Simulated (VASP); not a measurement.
Runs of VASP 6.6.1 on Li2Se. The structure is that of space group Fm-3m (No. 225), or close to it. The cells are those of the table. 

| task | level | cell | k mesh | smearing | gap on the mesh (eV) | pressure (GPa) | relaxed volume (Å³/atom) |
| --- | --- | --- | --- | --- | --- | --- | --- |
| single point | PBEsol | a = 4.204 Å, angles 60.0°, 3 atoms | 8 × 8 × 8 | gaussian 0.01 eV | 2.81 | 0.0 | - |
| single point | PBEsol | a = 3.958 Å, angles 60.0°, 3 atoms | 8 × 8 × 8 | gaussian 0.01 eV | 2.59 | 9.1 | - |
| relaxation of cell and atoms | PBEsol | relaxed to 9 GPa from a = 4.204 Å, angles 60.0°, 3 atoms | 8 × 8 × 8 | gaussian 0.01 eV | 2.59 | 9.0 | - |
| relaxation of cell and atoms | PBEsol | relaxed from a = 4.204 Å, angles 60.0°, 3 atoms | 8 × 8 × 8 | gaussian 0.01 eV | 2.81 | 0.0 | (b) |
| single point | PBEsol+D3(BJ) | a = 4.117 Å, angles 60.0°, 3 atoms | 8 × 8 × 8 | gaussian 0.02 eV | 2.74 | 0.0 | - |
| relaxation of cell and atoms | PBEsol+D3(BJ) | relaxed from a = 4.246 Å, angles 60.0°, 3 atoms | 8 × 8 × 8 | gaussian 0.02 eV | 2.75 | 0.0 | 16.47 |
| single point | PBEsol | a = 4.246 Å, angles 60.0°, 3 atoms | 6 × 6 × 6 | gaussian 0.1 eV | (a) | -1.0 | - |

Alike in all rows: potentials or basis VASP PAW PBE potentials, release 64 (Li_sv, Se); no spin polarisation; cutoff (eV) 750.

Problem. Estimate the missing entries.

Solution. (a) 2.83; (b) 17.51.

Caveats: the PAW data sets were made with another functional, which shifts forces and pressure a little; the cell stands under pressure (at least some runs); the cell is relaxed towards a set pressure, so the run minimises the enthalpy, not the energy (at least some runs); the volume moved by over 15 % at a fixed basis, so the end points are rough (at least some runs).

A k mesh can miss the band edges, and the runs leave out spin-orbit coupling on Se.

Wall times with 3 atoms in the input: PBEsol single point (3 runs), 19 to 31 s each; PBEsol+D3(BJ) single point, 29 s; PBEsol cell relaxation (2 runs), 34 to 89 s each; PBEsol+D3(BJ) cell relaxation, 76 s. They ran on one MPI rank of Intel Xeon Platinum 8259CL (Skylake/Cascade Lake). Launch command: `mpirun -np 1 vasp_std > vasp.out`. This isn't a like-for-like benchmark. The hosts were shared with other jobs, which can slow a run.
